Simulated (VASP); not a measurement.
Wanted: the native input for a VASP 6.6.1 run.

| Item | Value |
| --- | --- |
| Task | single point |
| Functional | PBE |
| Dispersion | D3(BJ) |
| Potentials or basis | VASP PAW PBE potentials, release 64 (C, H) |
| Cutoff | 520 eV |
| k mesh | 1 × 1 × 1 |
| Occupations | gaussian, width 0.005 eV |
| Spin | no spin polarisation |
| Dipole correction | no |
| Further INCAR settings | ALGO = Normal; EDIFF = 1e-06; NBANDS = 17; NELMDL = -8 |

The structure of C2H6 lies in POSCAR:

```
H3C
1.0
   13.0840340850      0.0000000000      0.0000000000
    0.0000000000     13.5840340850      0.0000000000
    0.0000000000      0.0000000000     14.0840340850
C H
2 6
Direct
    0.5593326700      0.5133833000      0.5063818900
    0.4449241100      0.4961193500      0.4927053900
    0.5750977100      0.5520009700      0.5733316800
    0.6017809900      0.4436349700      0.5079718900
    0.5913683400      0.5581417700      0.4486433500
    0.4128707200      0.4514238700      0.5504837500
    0.4291657900      0.4574443200      0.4257960500
    0.4024888900      0.5658810000      0.4910565100
```

The input as run:

INCAR

```
  PREC = Accurate
  ENCUT = 520
  EDIFF = 1E-6
  ISMEAR = 0
  SIGMA = 0.005
  LREAL = F
  LASPH = T
  NELM = 120
  ALGO = Normal
  ISIF = 2
  LWAVE = F
  LCHARG = F
  GGA = PE
  IVDW = 12
  NBANDS = 17
  GGA_COMPAT = F
  NELMDL = -8
```

KPOINTS

```
Automatic mesh
0
Gamma
  1 1 1
```

Potentials or basis: VASP PAW PBE potentials, release 64 (C, H).

Run with:

```bash
$ cat potpaw_PBE.64/C/POTCAR potpaw_PBE.64/H/POTCAR > POTCAR
$ mpirun -np 1 vasp_gam > vasp.out
```

Results of the run:

The largest force is 0.026 eV/Å and the gap between the frontier levels is 7.59 eV. The dispersion energy per atom is -0.011 eV.

Wall time 2.7 min on 1 thread of Intel Xeon 8481C, on a shared host, peak memory 1.6 GiB.
